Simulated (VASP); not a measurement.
# MgF2 (pbe) (Pa-3) in VASP: further runs

Runs on MgF2 (pbe). Level: PBE. Tasks: single point.

Everything below comes from runs of VASP 6.6.1. Logs are shortened: lines on timing, memory, paths and dates and some standing lists are left out, and cuts for length are marked.

**1. The cell of the first run**

Symmetry: Pa-3, No. 205, cubic system. Conventional cell: a = 5.016 Å, b = 5.016 Å, c = 5.016 Å, α = 90.00°, β = 90.00°, γ = 90.00°. Mg (site symmetry -3) has 6 F at 2.05 Å within 2.7 Å. Within 2.7 Å of F (site symmetry 3) lie 3 Mg at 2.05 Å and 6 F at 2.67 Å.

**2. Single point, PBE**

INCAR

```
SYSTEM = MgF2
ALGO = Normal
EDIFF = 1E-7
ENCUT = 520
GGA = PE
ISIF = 2
ISMEAR = 0
LASPH = .TRUE.
LCHARG = .FALSE.
LREAL = .FALSE.
LWAVE = .FALSE.
NBANDS = 44
NELM = 100
PREC = Accurate
SIGMA = 0.02
```

KPOINTS

```
k-points
0
G
  6 6 6
  0 0 0
```

POSCAR

```
MgF2
1.0
    5.0161204821      0.0000000000      0.0000000000
    0.0000000000      5.0161204821      0.0000000000
    0.0000000000      0.0000000000      5.0161204821
Mg F
4 8
Direct
    0.0000000000      0.5000000000      0.5000000000
    0.5000000000      0.5000000000      0.0000000000
    0.5000000000      0.0000000000      0.5000000000
    0.0000000000      0.0000000000      0.0000000000
    0.3398327628      0.1601672372      0.8398327628
    0.1601672372      0.8398327628      0.3398327628
    0.8398327628      0.3398327628      0.1601672372
    0.6601672372      0.6601672372      0.6601672372
    0.3398327628      0.3398327628      0.3398327628
    0.1601672372      0.6601672372      0.8398327628
    0.8398327628      0.1601672372      0.6601672372
    0.6601672372      0.8398327628      0.1601672372
```

Potentials or basis: VASP PAW PBE potentials, release 64 (Mg, F).

Command:

```console
> cat potpaw_PBE.64/Mg/POTCAR potpaw_PBE.64/F/POTCAR > POTCAR
> mpirun -np 1 vasp_std > vasp.out
```

OUTCAR:

```text
SYSTEM = MgF2
   EDIFF = 1E-7
   ENCUT = 520
   GGA = PE
   ISIF = 2
   ISMEAR = 0
   LASPH = .TRUE.
   LREAL = .FALSE.
   NELM = 100
   PREC = Accurate

 ion  position               nearest neighbor table
   1  0.000  0.500  0.500-   6 2.05   7 2.05   8 2.05   9 2.05  10 2.05  11 2.05   2 3.55   3 3.55
                             4 3.55   2 3.55   4 3.55   3 3.55   4 3.55   4 3.55   2 3.55   3 3.55
   2  0.500  0.500  0.000-   5 2.05   7 2.05   8 2.05   9 2.05  10 2.05  12 2.05   1 3.55   3 3.55
                             4 3.55   1 3.55   3 3.55   3 3.55   4 3.55   3 3.55   1 3.55   4 3.55
   3  0.500  0.000  0.500-   5 2.05   6 2.05   8 2.05   9 2.05  11 2.05  12 2.05   1 3.55   2 3.55
                             4 3.55   2 3.55   4 3.55   1 3.55   2 3.55   2 3.55   1 3.55   4 3.55
   4  0.000  0.000  0.000-   5 2.05   6 2.05   7 2.05  10 2.05  11 2.05  12 2.05   1 3.55   2 3.55
                             3 3.55   1 3.55   3 3.55   1 3.55   2 3.55   1 3.55   2 3.55   3 3.55
   5  0.340  0.160  0.840-   2 2.05   3 2.05   4 2.05
   6  0.160  0.840  0.340-   1 2.05   3 2.05   4 2.05
   7  0.840  0.340  0.160-   1 2.05   2 2.05   4 2.05
   8  0.660  0.660  0.660-   1 2.05   2 2.05   3 2.05
   9  0.340  0.340  0.340-   1 2.05   2 2.05   3 2.05
  10  0.160  0.660  0.840-   1 2.05   2 2.05   4 2.05
  11  0.840  0.160  0.660-   1 2.05   3 2.05   4 2.05
  12  0.660  0.840  0.160-   2 2.05   3 2.05   4 2.05

  LATTYP: Found a simple cubic cell.
 ALAT       =     5.0161204821

  Lattice vectors:

 A1 = (   5.0161204821,   0.0000000000,   0.0000000000)
 A2 = (   0.0000000000,   5.0161204821,   0.0000000000)
 A3 = (   0.0000000000,   0.0000000000,   5.0161204821)

Analysis of symmetry for initial positions (statically):
=====================================================================
 Subroutine PRICEL returns:
 Original cell was already a primitive cell.

 Routine SETGRP: Setting up the symmetry group for a
 simple cubic supercell.

 Subroutine GETGRP returns: Found 24 space group operations
 (whereof  6 operations were pure point group operations)
 out of a pool of 48 trial point group operations.

The static configuration has the point symmetry S_6 .
 The point group associated with its full space group is T_h .

Analysis of symmetry for dynamics (positions and initial velocities):
=====================================================================
 Subroutine PRICEL returns:
 Original cell was already a primitive cell.

[... 138 lines left out ...]
   NELECT =      64.0000    total number of electrons
   NUPDOWN=      -1.0000    fix difference up-down
   EMIN   =  10.00;   EMAX   =-10.00  energy-range for DOS
   EFERMI =   0.00;   METHOD = LEGACY
   ISMEAR =     0;   SIGMA  =   0.02  broadening in eV -4-tet -1-fermi 0-gaus
   EFERMI_NEDOS =   21; number of points for ismear=-14 and -15
   IALGO  =     38    algorithm
   IMIX   =      4    mixing-type and parameters
     AMIX     =   0.40;   BMIX     =  1.00
     AMIX_MAG =   1.60;   BMIX_MAG =  1.00
  volume/ion in A,a.u.               =      10.52        70.98
  Fermi-wavevector in a.u.,A,eV,Ry     =   1.305470  2.466980 23.187752  1.704252
  Thomas-Fermi vector in A             =   2.436337
   LORBIT       =      0    0 simple, 1 ext, 2 COOP (PROOUT), +10 PAW based schemes
   GGA     = PE    functional components
   LHFCALC =     F    Hartree Fock is set to
   AEXX    =    0.0000 exact exchange contribution
   IVDW    =     0    specifies the selected vdW correction
   LEPSILON=     F    determine dielectric tensor
   LRPA    =     F    only Hartree local field effects (RPA)
 non-spin polarized calculation
 Gauss-broadening in eV      SIGMA  =   0.02
  energy-cutoff  :      520.00
  volume of cell :      126.21
 maximum number of plane-waves:      3448
 NGX is ok and might be reduce to    40
   NGX = 19   NGY = 19   NGZ = 19

 number of electron      64.0000030 magnetization

 Free energy of the ion-electron system (eV)
  ---------------------------------------------------
  ext. energy  EPLUGINS =         0.00000000
  ---------------------------------------------------
  free energy    TOTEN  =       -62.26860452 eV

  energy without entropy =      -62.26860452  energy(sigma->0) =      -62.26860452

 E-fermi :  -0.6397     XC(G=0): -10.0132

 val. band max:       -0.7380845500   @ k =   0.0000   0.0000   0.0000
 cond. band min:       5.9332554978   @ k =   0.0000   0.0000   0.0000
 fundamental gap:      6.6713400477
 Fermi energy:        -0.6397383306

 k-point     1 :       0.0000    0.0000    0.0000
  band No.  band energies     occupation
      1     -21.4434      2.00000
      2     -20.7300      2.00000
      3     -20.7300      2.00000
      4     -20.7300      2.00000
      5     -20.5316      2.00000
      6     -20.5316      2.00000
[... 1117 lines left out ...]
     43      15.0169      0.00000
     44      15.0169      0.00000

------------------------ aborting loop because EDIFF is reached ----------------------------------------

  FORCE on cell =-STRESS in cart. coord.  units (eV):
  Direction    XX          YY          ZZ          XY          YZ          ZX
  --------------------------------------------------------------------------------------
  -------------------------------------------------------------------------------------
  Total       -0.7451954     -0.7451954     -0.7451954      0.0000000      0.0000000     -0.0000000
  in kB       -9.4596894     -9.4596894     -9.4596894      0.0000000      0.0000000     -0.0000000
  external PRESSURE =      -9.4596894 kB  Pullay stress =       0.0000000 kB

 VOLUME and BASIS-vectors are now :
 -----------------------------------------------------------------------------
  energy-cutoff  :      520.00
  volume of cell :      126.21
      direct lattice vectors                 reciprocal lattice vectors
     5.016120482  0.000000000  0.000000000     0.199357253  0.000000000  0.000000000
     0.000000000  5.016120482  0.000000000     0.000000000  0.199357253  0.000000000
     0.000000000  0.000000000  5.016120482     0.000000000  0.000000000  0.199357253

 POSITION                                       TOTAL-FORCE (eV/Angst)
 -----------------------------------------------------------------------------------
      0.00000      2.50806      2.50806        -0.000000      0.000000     -0.000000
      2.50806      2.50806      0.00000        -0.000000      0.000000     -0.000000
      2.50806      0.00000      2.50806        -0.000000      0.000000     -0.000000
      0.00000      0.00000      0.00000        -0.000000      0.000000     -0.000000
      1.70464      0.80342      4.21270        -0.001745      0.001745     -0.001745
      0.80342      4.21270      1.70464         0.001745     -0.001745     -0.001745
      4.21270      1.70464      0.80342        -0.001745     -0.001745      0.001745
      3.31148      3.31148      3.31148         0.001745      0.001745      0.001745
      1.70464      1.70464      1.70464        -0.001745     -0.001745     -0.001745
      0.80342      3.31148      4.21270         0.001745      0.001745     -0.001745
      4.21270      0.80342      3.31148        -0.001745      0.001745      0.001745
      3.31148      4.21270      0.80342         0.001745     -0.001745      0.001745
 -----------------------------------------------------------------------------------
    total drift:                                0.000000     -0.000000      0.000000

  FREE ENERGIE OF THE ION-ELECTRON SYSTEM (eV)
  ---------------------------------------------------
  free  energy   TOTEN  =       -62.2686045201 eV

  energy  without entropy=      -62.2686045201  energy(sigma->0) =      -62.26860452
```

OSZICAR:

```text
N       E                     dE             d eps       ncg     rms          rms(c)
DAV:   1     0.384008324446E+03    0.38401E+03   -0.35825E+04  2224   0.138E+03
DAV:   2    -0.479223781778E+02   -0.43193E+03   -0.42285E+03  2604   0.322E+02
DAV:   3    -0.673721798389E+02   -0.19450E+02   -0.19388E+02  2552   0.681E+01
DAV:   4    -0.674957415131E+02   -0.12356E+00   -0.12350E+00  2504   0.623E+00
DAV:   5    -0.674964007820E+02   -0.65927E-03   -0.65918E-03  2420   0.456E-01    0.141E+01
DAV:   6    -0.622093087619E+02    0.52871E+01   -0.19070E+01  2480   0.231E+01    0.424E+00
DAV:   7    -0.622259456110E+02   -0.16637E-01   -0.25748E-01  2244   0.243E+00    0.271E+00
DAV:   8    -0.622675230049E+02   -0.41577E-01   -0.12983E-01  2352   0.265E+00    0.305E-01
DAV:   9    -0.622680767427E+02   -0.55374E-03   -0.73390E-03  2572   0.442E-01    0.113E-01
DAV:  10    -0.622686037957E+02   -0.52705E-03   -0.56174E-04  2304   0.147E-01    0.230E-02
DAV:  11    -0.622686042284E+02   -0.43267E-06   -0.56231E-05  2544   0.421E-02    0.751E-03
DAV:  12    -0.622686048567E+02   -0.62829E-06   -0.99169E-06  2456   0.176E-02    0.452E-03
DAV:  13    -0.622686045110E+02    0.34566E-06   -0.17174E-06  2440   0.726E-03    0.503E-04
DAV:  14    -0.622686045201E+02   -0.90668E-08   -0.29241E-08  1340   0.103E-03
   1 F= -.62268605E+02 E0= -.62268605E+02  d E =-.518789E-14
```

stdout:

```text
POSCAR found type information on POSCAR MgF
 POSCAR found :  2 types and      12 ions
 scaLAPACK will be used
 LDA part: xc-table for (Slater+PW92), standard interpolation
 POSCAR, INCAR and KPOINTS ok, starting setup
 FFT: planning ... GRIDC
 FFT: planning ... GRID_SOFT
 FFT: planning ... GRID
 WAVECAR not read
 entering main loop
```

Run time: 92 s. Hardware: 1 thread of AMD EPYC 7R13 (Zen 3), shared host; peak memory 0.26 GiB.

Results:

```yaml
Free_energy: -62.2686 eV
Pressure: -0.9 GPa
Largest_force: 0.003 eV/Å
Band_gap_on_the_k_mesh: 6.67 eV, direct
```

Forces on the atoms (eV/Å):
```
Mg   0.000  0.000  0.000
Mg   0.000  0.000  0.000
Mg   0.000  0.000  0.000
Mg   0.000  0.000  0.000
F   -0.002  0.002 -0.002
F    0.002 -0.002 -0.002
F   -0.002 -0.002  0.002
F    0.002  0.002  0.002
F   -0.002 -0.002 -0.002
F    0.002  0.002 -0.002
F   -0.002  0.002  0.002
F    0.002 -0.002  0.002
```

Levels at points of the mesh, in eV from the valence-band top:
| k point | band 28 | band 29 | band 30 | band 31 | band 32 | band 33 | band 34 | band 35 | band 36 | band 37 |
| --- | --- | --- | --- | --- | --- | --- | --- | --- | --- | --- |
| (0.00, 0.00, 0.00) | -0.80 | -0.25 | 0.00 | 0.00 | 0.00 | 6.67 | 12.35 | 12.35 | 12.35 | 13.08 |
| (0.50, 0.00, 0.00) | -0.65 | -0.28 | -0.28 | -0.06 | -0.06 | 8.91 | 8.91 | 12.62 | 12.62 | 13.40 |
| (0.50, 0.50, 0.00) | -0.83 | -0.26 | -0.26 | -0.26 | -0.26 | 10.46 | 10.46 | 10.46 | 10.46 | 13.36 |
| (0.50, 0.50, 0.50) | -0.90 | -0.47 | -0.47 | -0.47 | -0.47 | 11.57 | 11.57 | 11.57 | 11.57 | 11.68 |

A k mesh can miss the band edges.

[end of part 1 of 2]
